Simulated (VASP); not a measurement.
# Te2Pt in VASP: single point with RPBE+D3(BJ)

Aim: the single point of Te2Pt with RPBE+D3(BJ).

All numbers are computed with VASP 6.6.1; they aren't measurements. Logs are shortened: lines on timing, memory, paths and dates and some standing lists are left out, and cuts for length are marked.

### Step 1. The cell of the first run

The cell holds a slab with vacuum, 6 atoms: a = 3.973 Å, b = 3.973 Å, c = 23.133 Å, α = 90.00°, β = 90.00°, γ = 120.00°.

### Step 2. Single point, RPBE+D3(BJ)

INCAR

```
  ALGO = Normal
  DIPOL = 0.5 0.5 0.403
  EDIFF = 1E-6
  ENCUT = 400
  GGA = RP
  GGA_COMPAT = F
  IDIPOL = 3
  ISIF = 2
  ISMEAR = 0
  IVDW = 12
  LASPH = T
  LCHARG = F
  LDIPOL = T
  LREAL = F
  LWAVE = F
  NBANDS = 31
  NELM = 120
  NELMDL = -8
  PREC = Accurate
  SIGMA = 0.05
```

KPOINTS

```
k-points
0
Gamma
  9 9 1
```

POSCAR

```
Te2Pt
1.0
    3.9734936749      0.0000000000      0.0000000000
   -1.9867468374      3.4411464642      0.0000000000
    0.0000000000      0.0000000000     23.1334658324
Te Pt
4 2
Direct
    0.6666666667      0.3333333333      0.1945233815
    0.3333333333      0.6666666667      0.3162834730
    0.5000000000      1.3333333333      0.4904899680
    0.1666666667      1.6666666667      0.6122500595
    0.0000000000      0.0000000000      0.2554034273
   -0.1666666667      1.0000000000      0.5513700138
```

Potentials or basis: VASP PAW PBE potentials, release 64 (Te, Pt).

Launch:

```bash
$ cat potpaw_PBE.64/Te/POTCAR potpaw_PBE.64/Pt/POTCAR > POTCAR
$ mpirun -np 1 vasp_std > vasp.out
```

OUTCAR:

```text
EDIFF = 1E-6
   ENCUT = 400
   GGA = RP
   ISIF = 2
   ISMEAR = 0
   IVDW = 12
   LASPH = T
   LREAL = F
   NELM = 120
   NELMDL = -8
   PREC = Accurate
 IVDW          = 12

 ion  position               nearest neighbor table
   1  0.667  0.333  0.195-   5 2.69   5 2.69   5 2.69   2 3.63   2 3.63   2 3.63
   2  0.333  0.667  0.316-   5 2.69   5 2.69   5 2.69   1 3.63   1 3.63   1 3.63
   3  0.500  0.333  0.490-   6 2.69   6 2.69   6 2.69   4 3.63   4 3.63   4 3.63
   4  0.167  0.667  0.612-   6 2.69   6 2.69   6 2.69   3 3.63   3 3.63   3 3.63
   5  0.000  0.000  0.255-   2 2.69   2 2.69   2 2.69   1 2.69   1 2.69   1 2.69
   6  0.833  0.000  0.551-   4 2.69   4 2.69   4 2.69   3 2.69   3 2.69   3 2.69

  LATTYP: Found a hexagonal cell.
 ALAT       =     3.9734936749
 C/A-ratio  =     5.8219460568

  Lattice vectors:

 A1 = (   3.9734936749,   0.0000000000,   0.0000000000)
 A2 = (  -1.9867468374,   3.4411464642,   0.0000000000)
 A3 = (   0.0000000000,   0.0000000000,  23.1334658324)

Analysis of symmetry for initial positions (statically):
=====================================================================
 Subroutine PRICEL returns:
 Original cell was already a primitive cell.

 Routine SETGRP: Setting up the symmetry group for a
 hexagonal supercell.

 Subroutine GETGRP returns: Found  2 space group operations
 (whereof  1 operations were pure point group operations)
 out of a pool of 24 trial point group operations.

The static configuration has the point symmetry C_1 .
 The point group associated with its full space group is S_2 .

Analysis of symmetry for dynamics (positions and initial velocities):
=====================================================================
 Subroutine PRICEL returns:
 Original cell was already a primitive cell.

 Routine SETGRP: Setting up the symmetry group for a
 hexagonal supercell.

 Subroutine GETGRP returns: Found  2 space group operations
 (whereof  1 operations were pure point group operations)
 out of a pool of 24 trial point group operations.

The dynamic configuration has the point symmetry C_1 .
 The point group associated with its full space group is S_2 .

 Subroutine INISYM returns: Found  2 space group operations
 (whereof  1 operations are pure point group operations),
 and found     1 'primitive' translations

----------------------------------------------------------------------------------------

                                     Primitive cell

  volume of cell :     316.3125

  direct lattice vectors                    reciprocal lattice vectors
     3.973493675  0.000000000  0.000000000     0.251667696  0.145300412  0.000000000
    -1.986746837  3.441146464  0.000000000     0.000000000  0.290600825  0.000000000
     0.000000000  0.000000000 23.133465832     0.000000000  0.000000000  0.043227418

  length of vectors
     3.973493675  3.973493675 23.133465832     0.290600825  0.290600825  0.043227418

  position of ions in fractional coordinates (direct lattice)
     0.666666667  0.333333333  0.194523381
     0.333333333  0.666666667  0.316283473
     0.500000000  0.333333333  0.490489968
     0.166666667  0.666666667  0.612250059
     0.000000000  0.000000000  0.255403427
     0.833333333  0.000000000  0.551370014

  ion indices of the primitive-cell ions
   primitive index   ion index
                 1           1
                 2           2
                 3           3
                 4           4
                 5           5
                 6           6

----------------------------------------------------------------------------------------

 KPOINTS: k-points

Automatic generation of k-mesh.
 Grid dimensions read from file:
 generate k-points for:    9    9    1

 Generating k-lattice:

  Cartesian coordinates                     Fractional coordinates (reciprocal lattice)
     0.027963077  0.016144490  0.000000000     0.111111111  0.000000000  0.000000000
     0.000000000  0.032288981  0.000000000     0.000000000  0.111111111  0.000000000
     0.000000000  0.000000000  0.043227418     0.000000000  0.000000000  1.000000000

  Length of vectors
     0.032288981  0.032288981  0.043227418

  Shift w.r.t. Gamma in fractional coordinates (k-lattice)
     0.000000000  0.000000000  0.000000000

 Subroutine IBZKPT returns following result:
 ===========================================

 Found     41 irreducible k-points:

 Following reciprocal coordinates:
            Coordinates               Weight
  0.000000  0.000000  0.000000      1.000000
  0.111111  0.000000  0.000000      2.000000
  0.000000  0.111111  0.000000      2.000000
 -0.111111  0.111111  0.000000      2.000000
  0.222222  0.000000  0.000000      2.000000
  0.000000  0.222222  0.000000      2.000000
[... 16 lines left out ...]
  0.333333  0.111111  0.000000      2.000000
 -0.111111  0.444444  0.000000      2.000000
 [... further k-points ...]
   k-points           NKPTS =     41   k-points in BZ     NKDIM =     41   number of bands    NBANDS=     31
   number of dos      NEDOS =    301   number of ions     NIONS =      6
   total plane-waves  NPLWV = 125440
   dimension x,y,z NGX =    28 NGY =   28 NGZ =  160
   dimension x,y,z NGXF=    56 NGYF=   56 NGZF=  320
   ions per type =               4   2
   NGX,Y,Z   is equivalent  to a cutoff of  11.71, 11.71, 11.50 a.u.
   NGXF,Y,Z  is equivalent  to a cutoff of  23.43, 23.43, 23.00 a.u.
 SYSTEM =  unknown system
   PREC   = accura    normal or accurate (medium, high low for compatibility)
   ISTART =      0    job   : 0-new  1-cont  2-samecut
   ICHARG =      2    charge: 1-file 2-atom 10-const
   ISPIN  =      1    spin polarized calculation?
   LNONCOLLINEAR =      F non collinear calculations
   LSORBIT =      F    spin-orbit coupling
   LASPH  =      T    aspherical Exc in radial PAW
   ENCUT  =  400.0 eV  29.40 Ry    5.42 a.u.   6.48  6.48 37.72*2*pi/ulx,y,z
   NELM   =    120;   NELMIN=  2; NELMDL= -8     # of ELM steps
   EDIFF  = 0.1E-05   stopping-criterion for ELM
   LREAL  =      F    real-space projection
[... 7 lines left out ...]
   TEBEG  =    0.0;   TEEND  =   0.0 temperature during run
   PSTRESS=    0.0 pullay stress
   NELECT =      44.0000    total number of electrons
   NUPDOWN=      -1.0000    fix difference up-down
   EMIN   =  10.00;   EMAX   =-10.00  energy-range for DOS
   EFERMI =   0.00;   METHOD = LEGACY
   ISMEAR =     0;   SIGMA  =   0.05  broadening in eV -4-tet -1-fermi 0-gaus
   EFERMI_NEDOS =   21; number of points for ismear=-14 and -15
   IALGO  =     38    algorithm
   IMIX   =      4    mixing-type and parameters
     AMIX     =   0.40;   BMIX     =  1.00
     AMIX_MAG =   1.60;   BMIX_MAG =  1.00
  volume/ion in A,a.u.               =      52.72       355.76
  Fermi-wavevector in a.u.,A,eV,Ry     =   0.848243  1.602947  9.789611  0.719516
  Thomas-Fermi vector in A             =   1.963876
   LORBIT       =      0    0 simple, 1 ext, 2 COOP (PROOUT), +10 PAW based schemes
   GGA     = RP    functional components
   LHFCALC =     F    Hartree Fock is set to
   AEXX    =    0.0000 exact exchange contribution
   IVDW    =    12    specifies the selected vdW correction
   LEPSILON=     F    determine dielectric tensor
   LRPA    =     F    only Hartree local field effects (RPA)
 non-spin polarized calculation
 Gauss-broadening in eV      SIGMA  =   0.05
  energy-cutoff  :      400.00
  volume of cell :      316.31
 maximum number of plane-waves:      5795
 NGX is ok and might be reduce to    28
   NGX = 13   NGY = 13   NGZ = 75

 dipolmoment           0.000000      0.000000      0.000128 electrons x Angstroem

 number of electron      44.0000001 magnetization

 dipolmoment           0.000000      0.000000     -0.000013 electrons x Angstroem

 Free energy of the ion-electron system (eV)
  ---------------------------------------------------
  ext. energy  EPLUGINS =         0.00000000
  ---------------------------------------------------
  free energy    TOTEN  =       -24.46990282 eV

  energy without entropy =      -24.46990282  energy(sigma->0) =      -24.46990282

 E-fermi :   1.6861     XC(G=0):  -5.6719

 val. band max:        1.4494499813   @ k =   0.0000   0.0000   0.0000
 cond. band min:       2.0244670772   @ k =   0.2222   0.0000   0.0000
 fundamental gap:      0.5750170959
 Fermi energy:         1.6860667741

 k-point     1 :       0.0000    0.0000    0.0000
  band No.  band energies     occupation
      1     -11.5215      2.00000
      2     -11.4907      2.00000
      3      -9.5917      2.00000
      4      -9.5119      2.00000
      5      -3.9238      2.00000
      6      -3.7115      2.00000
[... 23 lines left out ...]
     30       5.8968      0.00000
     31       6.2116      0.00000

 k-point     2 :       0.1111    0.0000    0.0000
  band No.  band energies     occupation
      1     -11.3862      2.00000
      2     -11.3552      2.00000
      3      -9.5801      2.00000
      4      -9.5053      2.00000
      5      -3.8282      2.00000
      6      -3.7462      2.00000
[... 23 lines left out ...]
     30       6.3423      0.00000
     31       6.6106      0.00000

 k-point     3 :       0.0000    0.1111    0.0000
  band No.  band energies     occupation
      1     -11.3861      2.00000
      2     -11.3553      2.00000
      3      -9.5797      2.00000
      4      -9.5057      2.00000
      5      -3.8286      2.00000
      6      -3.7463      2.00000
[... 23 lines left out ...]
     30       6.3689      0.00000
     31       6.6083      0.00000

 k-point     4 :      -0.1111    0.1111    0.0000
  band No.  band energies     occupation
      1     -11.3861      2.00000
      2     -11.3554      2.00000
      3      -9.5795      2.00000
      4      -9.5059      2.00000
      5      -3.8277      2.00000
      6      -3.7457      2.00000
[... 23 lines left out ...]
     30       6.4001      0.00000
     31       6.6022      0.00000

 k-point     5 :       0.2222    0.0000    0.0000
  band No.  band energies     occupation
      1     -11.0037      2.00000
      2     -10.9721      2.00000
      3      -9.5578      2.00000
      4      -9.4960      2.00000
      5      -3.8455      2.00000
      6      -3.7750      2.00000
[... 23 lines left out ...]
     30       6.1200      0.00000
     31       7.3356      0.00000
[... 542 lines left out ...]
     30       6.4913      0.00000
     31       7.3548      0.00000

 k-point    22 :       0.3333   -0.1111    0.0000
  band No.  band energies     occupation
      1     -10.6593      2.00000
      2     -10.6283      2.00000
      3      -9.5477      2.00000
      4      -9.4981      2.00000
      5      -3.8264      2.00000
      6      -3.7515      2.00000
[... 23 lines left out ...]
     30       6.5147      0.00000
     31       7.3701      0.00000

 k-point    23 :       0.3333    0.1111    0.0000
  band No.  band energies     occupation
      1     -10.1191      2.00000
      2     -10.0877      2.00000
      3      -9.5716      2.00000
      4      -9.5342      2.00000
      5      -4.3753      2.00000
      6      -4.3555      2.00000
[... 23 lines left out ...]
     30       7.1041      0.00000
     31       7.4528      0.00000

 k-point    24 :      -0.1111    0.4444    0.0000
  band No.  band energies     occupation
      1     -10.1145      2.00000
      2     -10.0918      2.00000
      3      -9.5658      2.00000
      4      -9.5404      2.00000
      5      -4.3848      2.00000
      6      -4.3461      2.00000
[... 23 lines left out ...]
     30       7.1055      0.00000
     31       7.4804      0.00000

 [... further k-points ...]

------------------------ aborting loop because EDIFF is reached ----------------------------------------

 vacuum level on the upper side and lower side of the slab       (xc-potential included)        -0.197        -0.194

 Edisp (eV)  -12.76902

 E8    (eV) :    -8.5833

  FORCE on cell =-STRESS in cart. coord.  units (eV):
  Direction    XX          YY          ZZ          XY          YZ          ZX
  --------------------------------------------------------------------------------------
  -------------------------------------------------------------------------------------
  Total     -13.14925   -13.17506    -9.28420    -0.01945    -0.02047     0.00703
  in kB     -66.60322   -66.73393   -47.02609    -0.09853    -0.10370     0.03560
  external pressure =      -60.12 kB  Pullay stress =        0.00 kB

 VOLUME and BASIS-vectors are now :
 -----------------------------------------------------------------------------
  energy-cutoff  :      400.00
  volume of cell :      316.31
      direct lattice vectors                 reciprocal lattice vectors
     3.973493675  0.000000000  0.000000000     0.251667696  0.145300412  0.000000000
    -1.986746837  3.441146464  0.000000000     0.000000000  0.290600825  0.000000000
     0.000000000  0.000000000 23.133465832     0.000000000  0.000000000  0.043227418

 POSITION                                       TOTAL-FORCE (eV/Angst)
 -----------------------------------------------------------------------------------
      1.98675      1.14705      4.50000        -0.006362      0.003850      1.420327
     -0.00000      2.29410      7.31673        -0.000553      0.000224     -1.237641
      1.32450      1.14705     11.34673         0.000553     -0.000224      1.237641
     -0.66225      2.29410     14.16347         0.006362     -0.003850     -1.420327
      0.00000      0.00000      5.90837         0.008124     -0.002653      0.068571
      3.31124      0.00000     12.75510        -0.008124      0.002653     -0.068571
 -----------------------------------------------------------------------------------
    total drift:                                0.000010     -0.000000     -0.000286

  FREE ENERGIE OF THE ION-ELECTRON SYSTEM (eV)
  ---------------------------------------------------
  free  energy   TOTEN  =       -37.2389256644 eV

  energy  without entropy=      -37.2389256644  energy(sigma->0) =      -37.23892566

 vacuum level on the upper side and lower side of the slab         5.841         5.846
```

It took 15 min on 1 thread of Oxide Virtual Turin-like, shared host; peak memory 0.46 GiB.

Results:

| Quantity | Value |
| --- | --- |
| Free energy | -37.2389 eV |
| Largest force | 1.420 eV/Å |
| Band gap on the k mesh | 0.58 eV (least direct gap 0.82 eV) |
| Dispersion energy per atom | -2.128 eV |

Forces in eV/Å, atoms in the order of the input:
```
Te  -0.006  0.004  1.420
Te  -0.001  0.000 -1.238
Te   0.001  0.000  1.238
Te   0.006 -0.004 -1.420
Pt   0.008 -0.003  0.069
Pt  -0.008  0.003 -0.069
```

Caveat: the dispersion term is far too large for a dense solid, which distorts pressure and volume; the PAW data sets were made with another functional, which shifts forces and pressure a little; spin-orbit coupling is left out, which moves the levels of the heavy elements.
